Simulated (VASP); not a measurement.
# Ni (Fd-3m) in VASP: notebook

Ni is run at these levels: PBEsol; tasks: relaxation of cell and atoms, single point.

Everything below comes from runs of VASP 6.6.1. Logs are shortened: lines on timing, memory, paths and dates and some standing lists are left out, and cuts for length are marked.

## (1) The cell of the first run

The structure is cubic, space group Fd-3m (No. 227). The conventional cell has a = 4.907 Å, b = 4.907 Å, c = 4.907 Å, α = 90.00°, β = 90.00°, γ = 90.00°. Ni (site symmetry -43m) has 4 Ni at 2.12 Å within 2.8 Å.

## (2) Relaxation of cell and atoms, PBEsol

Contents of INCAR:

```
PREC = Accurate
ENCUT = 600
EDIFF = 1E-6
ISMEAR = -1
SIGMA = 0.1
LREAL = F
LASPH = T
NELM = 60
ALGO = Normal
ISIF = 3
LWAVE = F
LCHARG = F
GGA = PS
IBRION = 2
NSW = 80
EDIFFG = -0.01
```

Contents of KPOINTS:

```
Automatic mesh
0
Gamma
  11 11 11
```

Contents of POSCAR:

```
Ni
1.0
    0.0000000000      2.4534603088      2.4534603088
    2.4534603088      0.0000000000      2.4534603088
    2.4534603088      2.4534603088      0.0000000000
Ni
2
Direct
    0.1250000000      0.1250000000      0.1250000000
    0.8750000000      0.8750000000      0.8750000000
```

Potentials or basis: VASP PAW PBE potentials, release 64 (Ni).

The run is started by

```bash
$ cat potpaw_PBE.64/Ni/POTCAR > POTCAR
$ mpirun -np 1 vasp_std > vasp.out
```

OUTCAR:

```text
PREC = Accurate
   ENCUT = 600
   EDIFF = 1E-6
   ISMEAR = -1
   LREAL = F
   LASPH = T
   NELM = 60
   ISIF = 3
   GGA = PS
   IBRION = 2
   NSW = 80
   EDIFFG = -0.01

 ion  position               nearest neighbor table
   1  0.125  0.125  0.125-   2 2.12   2 2.12   2 2.12   2 2.12
   2  0.875  0.875  0.875-   1 2.12   1 2.12   1 2.12   1 2.12

  LATTYP: Found a face centered cubic cell.
 ALAT       =     4.9069206176

  Lattice vectors:

 A1 = (   0.0000000000,   2.4534603088,   2.4534603088)
 A2 = (   2.4534603088,   0.0000000000,   2.4534603088)
 A3 = (   2.4534603088,   2.4534603088,   0.0000000000)

Analysis of symmetry for initial positions (statically):
=====================================================================
 Subroutine PRICEL returns:
 Original cell was already a primitive cell.

 Routine SETGRP: Setting up the symmetry group for a
 face centered cubic supercell.

 Subroutine GETGRP returns: Found 48 space group operations
 (whereof 12 operations were pure point group operations)
 out of a pool of 48 trial point group operations.

The static configuration has the point symmetry D_3d.
 The point group associated with its full space group is O_h .

Analysis of symmetry for dynamics (positions and initial velocities):
=====================================================================
 Subroutine PRICEL returns:
 Original cell was already a primitive cell.

 Routine SETGRP: Setting up the symmetry group for a
 face centered cubic supercell.

 Subroutine GETGRP returns: Found 48 space group operations
 (whereof 12 operations were pure point group operations)
 out of a pool of 48 trial point group operations.

The dynamic configuration has the point symmetry D_3d.
 The point group associated with its full space group is O_h .

 Subroutine INISYM returns: Found 48 space group operations
 (whereof 12 operations are pure point group operations),
 and found     1 'primitive' translations

----------------------------------------------------------------------------------------

                                     Primitive cell

  volume of cell :      29.5370

  direct lattice vectors                    reciprocal lattice vectors
     0.000000000  2.453460309  2.453460309    -0.203793800  0.203793800  0.203793800
     2.453460309  0.000000000  2.453460309     0.203793800 -0.203793800  0.203793800
     2.453460309  2.453460309  0.000000000     0.203793800  0.203793800 -0.203793800

  length of vectors
     3.469716843  3.469716843  3.469716843     0.352981216  0.352981216  0.352981216

  position of ions in fractional coordinates (direct lattice)
     0.125000000  0.125000000  0.125000000
[... 97 lines left out ...]
     AMIX     =   0.40;   BMIX     =  1.00
     AMIX_MAG =   1.60;   BMIX_MAG =  1.00
  volume/ion in A,a.u.               =      14.77        99.66
  Fermi-wavevector in a.u.,A,eV,Ry     =   1.437570  2.716614 28.117919  2.066609
  Thomas-Fermi vector in A             =   2.556633
   LORBIT       =      0    0 simple, 1 ext, 2 COOP (PROOUT), +10 PAW based schemes
   GGA     = PS    functional components
   LHFCALC =     F    Hartree Fock is set to
   AEXX    =    0.0000 exact exchange contribution
   IVDW    =     0    specifies the selected vdW correction
   LEPSILON=     F    determine dielectric tensor
   LRPA    =     F    only Hartree local field effects (RPA)
 conjugate gradient relaxation of ions
 non-spin polarized calculation
  energy-cutoff  :      600.00
  volume of cell :       29.54
 maximum number of plane-waves:       998
   NGX = 13   NGY = 13   NGZ = 13

--------------------------------------- Ionic step        1  -------------------------------------------

 number of electron      20.0000015 magnetization

 Free energy of the ion-electron system (eV)
  ---------------------------------------------------
  ext. energy  EPLUGINS =         0.00000000
  ---------------------------------------------------
  free energy    TOTEN  =        -9.49013892 eV

  energy without entropy =       -9.29018947  energy(sigma->0) =       -9.39016420

------------------------ aborting loop because EDIFF is reached ----------------------------------------

  FORCE on cell =-STRESS in cart. coord.  units (eV):
  Direction    XX          YY          ZZ          XY          YZ          ZX
  --------------------------------------------------------------------------------------
  -------------------------------------------------------------------------------------
  Total        1.2601681      1.2601681      1.2601681     -0.0000000      0.0000000      0.0000000
  in kB       68.3552629     68.3552629     68.3552629     -0.0000000      0.0000000      0.0000000
  external PRESSURE =      68.3552629 kB  Pullay stress =       0.0000000 kB
[... 59 lines left out ...]
--------------------------------------- Ionic step        3  -------------------------------------------

 number of electron      19.9999997 magnetization

 Free energy of the ion-electron system (eV)
  ---------------------------------------------------
  ext. energy  EPLUGINS =         0.00000000
  ---------------------------------------------------
  free energy    TOTEN  =        -9.52520125 eV

  energy without entropy =       -9.31818911  energy(sigma->0) =       -9.42169518

 E-fermi :   4.9115     XC(G=0): -11.1399

 val. band max:        4.9045650715   @ k =  -0.4545   0.1818   0.0000
 cond. band min:       4.9115909787   @ k =  -0.4545   0.3636   0.0000
 fundamental gap:      0.0070259072
 Fermi energy:         4.9114695828

 k-point     1 :       0.0000    0.0000    0.0000
  band No.  band energies     occupation
      1      -1.7982      2.00000
      2       2.1281      2.00000
      3       2.1281      2.00000
      4       2.1885      2.00000
      5       2.1885      2.00000
      6       2.1885      2.00000
      7       3.7539      1.99998
      8       3.7539      1.99998
      9       3.7539      1.99998
     10       4.8311      1.38145
     11       4.8311      1.38145
     12      17.2869      0.00000
     13      17.2869      0.00000
     14      17.2869      0.00000
[... 377 lines left out ...]
      1      -0.2437      2.00000
      2       1.8180      2.00000
      3       2.1201      2.00000
      4       2.1802      2.00000
      5       2.4225      2.00000
      6       2.7548      2.00000
      7       3.3391      2.00000
      8       3.5589      2.00000
      9       4.1680      1.99882
     10       4.5732      1.93431
     11       4.9380      0.86800
     12      10.7237      0.00000
     13      10.8950      0.00000
     14      15.3278      0.00000

 [... further k-points ...]
[... 5 lines left out ...]
  --------------------------------------------------------------------------------------
  -------------------------------------------------------------------------------------
  Total       -0.0057537     -0.0057537     -0.0057537      0.0000000     -0.0000000     -0.0000000
  in kB       -0.2947610     -0.2947610     -0.2947610      0.0000000     -0.0000000     -0.0000000
  external PRESSURE =      -0.2947610 kB  Pullay stress =       0.0000000 kB
[... 17 lines left out ...]
  FREE ENERGIE OF THE ION-ELECTRON SYSTEM (eV)
  ---------------------------------------------------
  free  energy   TOTEN  =        -9.5252012533 eV

  energy  without entropy=       -9.3181891070  energy(sigma->0) =       -9.42169518

 reached required accuracy - stopping structural energy minimisation
```

OSZICAR:

```text
N       E                     dE             d eps       ncg     rms          rms(c)
DAV:   1     0.999227462144E+02    0.99923E+02   -0.10459E+04  1576   0.211E+03
[... 25 lines left out ...]
DAV:   2    -0.993841233151E+01    0.92440E-01   -0.68188E+00  1574   0.464E+01    0.540E+00
DAV:   3    -0.953437495446E+01    0.40404E+00   -0.19521E+00  1574   0.235E+01    0.718E-01
DAV:   4    -0.952642770081E+01    0.79473E-02   -0.74600E-03  1622   0.948E-01    0.331E-01
DAV:   5    -0.952519765799E+01    0.12300E-02   -0.22209E-03  2290   0.422E-01    0.722E-02
DAV:   6    -0.952520275020E+01   -0.50922E-05   -0.13574E-04  1650   0.170E-01    0.130E-02
DAV:   7    -0.952520115632E+01    0.15939E-05   -0.25554E-06  1876   0.154E-02    0.268E-03
DAV:   8    -0.952520125326E+01   -0.96943E-07   -0.13697E-07   784   0.499E-03
   3 F= -.95252013E+01 E0= -.94216952E+01  d E =-.350623E-01
```

CONTCAR:

```text
Ni
   1.00000000000000
    -0.0000000000000000    2.5006413752709418    2.5006413752709418
     2.5006413752709418    0.0000000000000000    2.5006413752709418
     2.5006413752709418    2.5006413752709418    0.0000000000000000
  Ni
     2
Direct
     0.1250000000000000    0.1250000000000000    0.1250000000000000
     0.8750000000000000    0.8750000000000000    0.8750000000000000

  0.00000000E+00  0.00000000E+00  0.00000000E+00
  0.00000000E+00  0.00000000E+00  0.00000000E+00
```

Run time: 81 s. Hardware: 1 thread of Intel Xeon 8259CL, shared host; peak memory 0.18 GiB.

What came out:

```
Free energy                            : -9.5252 eV
Relaxed volume                         : 15.64 Å³/atom
Relaxed cell                           : a = 3.536 Å, b = 3.536 Å, c = 3.536 Å, α = 60.00°, β = 60.00°, γ = 60.00°
Space group after relaxing (to 0.05 Å) : Fd-3m (No. 227)
Energy gained by relaxing              : 17.5 meV/atom
Ionic steps                            : 3
Pressure after relaxing                : 0.0 GPa
Band gap on the k mesh                 : zero (band 10 reaches 4.99 eV, above the bottom of band 11 at 4.68 eV)
```

The path:
| step | energy change (eV) | largest force (eV/Å) | pressure (GPa) | volume (Å³) |
| --- | --- | --- | --- | --- |
| 1 | 0.0000 | 0.0000 | 6.84 | 29.54 |
| 2 | -0.0244 | 0.0000 | -3.25 | 32.31 |
| 3 | -0.0351 | 0.0000 | -0.03 | 31.27 |

Final structure:
```
Ni
1.0
     0.00000    2.50064    2.50064
     2.50064    0.00000    2.50064
     2.50064    2.50064    0.00000
Ni
2
Direct
  0.12500 0.12500 0.12500
  0.87500 0.87500 0.87500
```

Levels at points of the mesh, in eV from the Fermi level:
```
           k point  band 6  band 7  band 8  band 9  band 10  band 11  band 12  band 13  band 14
(0.00, 0.00, 0.00)   -2.72   -1.16   -1.16   -1.16    -0.08    -0.08    12.38    12.38    12.38
```

Caveat: the PAW data sets were made with another functional, which shifts forces and pressure a little; the run has no spin polarisation.

## (3) Single point, PBEsol, collinear spin, ferromagnetic start (volume scaled by 0.88)

Contents of INCAR:

```
SYSTEM = Ni
PREC = Accurate ; ENCUT = 520
EDIFF = 1E-6 ; ISMEAR = -1
SIGMA = 0.05 ; LREAL = .FALSE.
LASPH = .TRUE. ; NELM = 150
ALGO = Normal ; ISIF = 2
LWAVE = .FALSE. ; LCHARG = .FALSE.
ISPIN = 2 ; MAGMOM = 0.83 0.83
LORBIT = 11 ; LMAXMIX = 4
GGA = PS ; NBANDS = 21
```

Contents of KPOINTS:

```
regular mesh
0
G
  12 12 12
  0 0 0
```

Contents of POSCAR:

```
Ni
1.0
    0.0000000000      2.3990723979      2.3990723979
    2.3990723979      0.0000000000      2.3990723979
    2.3990723979      2.3990723979      0.0000000000
Ni
2
Direct
    0.1250000000      0.1250000000      0.1250000000
    0.8750000000      0.8750000000      0.8750000000
```

Potentials or basis: VASP PAW PBE potentials, release 64 (Ni).

The run is started by

```bash
$ cat potpaw_PBE.64/Ni/POTCAR > POTCAR
$ mpirun -np 1 vasp_std > vasp.out
```

OUTCAR:

```text
SYSTEM = Ni
   PREC = Accurate
   ENCUT = 520
   EDIFF = 1E-6
   ISMEAR = -1
   LREAL = .FALSE.
   LASPH = .TRUE.
   NELM = 150
   ISIF = 2
   ISPIN = 2
   LORBIT = 11
   GGA = PS

 ion  position               nearest neighbor table
   1  0.125  0.125  0.125-   2 2.08   2 2.08   2 2.08   2 2.08
   2  0.875  0.875  0.875-   1 2.08   1 2.08   1 2.08   1 2.08

  LATTYP: Found a face centered cubic cell.
 ALAT       =     4.7981447958

  Lattice vectors:

 A1 = (   0.0000000000,   2.3990723979,   2.3990723979)
 A2 = (   2.3990723979,   0.0000000000,   2.3990723979)
 A3 = (   2.3990723979,   2.3990723979,   0.0000000000)

Analysis of symmetry for initial positions (statically):
[... 1369 lines left out ...]
  energy-cutoff  :      520.00
  volume of cell :       27.62
      direct lattice vectors                 reciprocal lattice vectors
     0.000000000  2.399072398  2.399072398    -0.208413885  0.208413885  0.208413885
     2.399072398  0.000000000  2.399072398     0.208413885 -0.208413885  0.208413885
     2.399072398  2.399072398  0.000000000     0.208413885  0.208413885 -0.208413885

 POSITION                                       TOTAL-FORCE (eV/Angst)
 -----------------------------------------------------------------------------------
      0.59977      0.59977      0.59977         0.000000     -0.000000     -0.000000
      4.19838      4.19838      4.19838        -0.000000      0.000000      0.000000
 -----------------------------------------------------------------------------------
    total drift:                                0.000000      0.000000     -0.000000

  FREE ENERGIE OF THE ION-ELECTRON SYSTEM (eV)
  ---------------------------------------------------
  free  energy   TOTEN  =        -9.4172518450 eV

  energy  without entropy=       -9.3941798744  energy(sigma->0) =       -9.40571586

 total charge

# of ion       s       p       d       tot
------------------------------------------
    1        0.608   0.466   8.410   9.484
    2        0.608   0.466   8.410   9.484
--------------------------------------------------
tot          1.215   0.932  16.820  18.968

 magnetization (x)

# of ion       s       p       d       tot
------------------------------------------
    1       -0.015  -0.016   0.786   0.755
    2       -0.015  -0.016   0.786   0.755
--------------------------------------------------
tot         -0.030  -0.032   1.573   1.511
```

OSZICAR:

```text
N       E                     dE             d eps       ncg     rms          rms(c)
DAV:   1     0.102123089877E+03    0.10212E+03   -0.87736E+03  6240   0.126E+03
DAV:   2    -0.497549246116E+01   -0.10710E+03   -0.98420E+02  6143   0.228E+02
DAV:   3    -0.109609622428E+02   -0.59855E+01   -0.58003E+01  6898   0.636E+01
DAV:   4    -0.110371373825E+02   -0.76175E-01   -0.76133E-01  6885   0.690E+00
DAV:   5    -0.110392031892E+02   -0.20658E-02   -0.20657E-02  6925   0.111E+00    0.137E+01
DAV:   6    -0.103115646345E+02    0.72764E+00   -0.10417E+01  7023   0.559E+01    0.986E+00
DAV:   7    -0.944778343672E+01    0.86378E+00   -0.28712E+00  7063   0.258E+01    0.310E+00
DAV:   8    -0.942437509237E+01    0.23408E-01   -0.22390E-02  7457   0.128E+00    0.167E+00
DAV:   9    -0.941785598635E+01    0.65191E-02   -0.21724E-03  9125   0.560E-01    0.429E-01
DAV:  10    -0.941723261478E+01    0.62337E-03   -0.54552E-04  8649   0.291E-01    0.100E-01
DAV:  11    -0.941724904721E+01   -0.16432E-04   -0.10630E-04  7897   0.117E-01    0.584E-02
DAV:  12    -0.941725574376E+01   -0.66965E-05   -0.77633E-06  6581   0.299E-02    0.270E-02
DAV:  13    -0.941725244531E+01    0.32984E-05   -0.22163E-06  6305   0.196E-02    0.460E-03
DAV:  14    -0.941725184497E+01    0.60035E-06   -0.40413E-07  3541   0.443E-03
   1 F= -.94172518E+01 E0= -.94057159E+01  d E =-.230720E-01  mag=     1.5284
```

Wall time 2.4 min (1 thread of Intel Xeon Platinum 8259CL at 2.50GHz (Skylake/Cascade Lake), shared host); peak memory 0.2 GiB.

Results:

```
Free energy                                           : -9.4173 eV
Pressure                                              : 17.9 GPa
Net moment                                            : 1.53 μB per cell
Site moments                                          : Ni +0.76 μB
Valence electrons inside the program's atomic spheres : Ni 9.48
```

Levels at points of the mesh, in eV from the Fermi level:
Spin up:
| k point | band 7 | band 8 | band 9 | band 10 | band 11 | band 12 | band 13 | band 14 | band 15 | band 16 |
| --- | --- | --- | --- | --- | --- | --- | --- | --- | --- | --- |
| (0.00, 0.00, 0.00) | -1.95 | -1.95 | -1.95 | -0.71 | -0.71 | 13.32 | 13.32 | 13.32 | 13.67 | 13.67 |
| (0.50, 0.00, 0.00) | -1.98 | -1.52 | -1.52 | -0.90 | -0.90 | 0.64 | 9.65 | 9.65 | 12.93 | 13.82 |
| (0.50, 0.50, 0.00) | -2.23 | -2.23 | -0.74 | -0.74 | 1.18 | 1.18 | 4.75 | 4.75 | 10.35 | 10.35 |
Spin down:
```csv
k point,band 6,band 7,band 8,band 9,band 10,band 11,band 12,band 13
"(0.00, 0.00, 0.00)",-3.02,-1.17,-1.17,-1.17,0.19,0.19,13.50,13.50
"(0.50, 0.00, 0.00)",-3.00,-1.89,-0.70,-0.70,-0.02,-0.02,1.32,9.79
"(0.50, 0.50, 0.00)",-2.31,-1.43,-1.43,0.15,0.15,1.69,1.69,4.78
```

Caveat: the cell differs from its parent crystal (volume scaled by 0.88); the PAW data sets were made with another functional, which shifts forces and pressure a little.
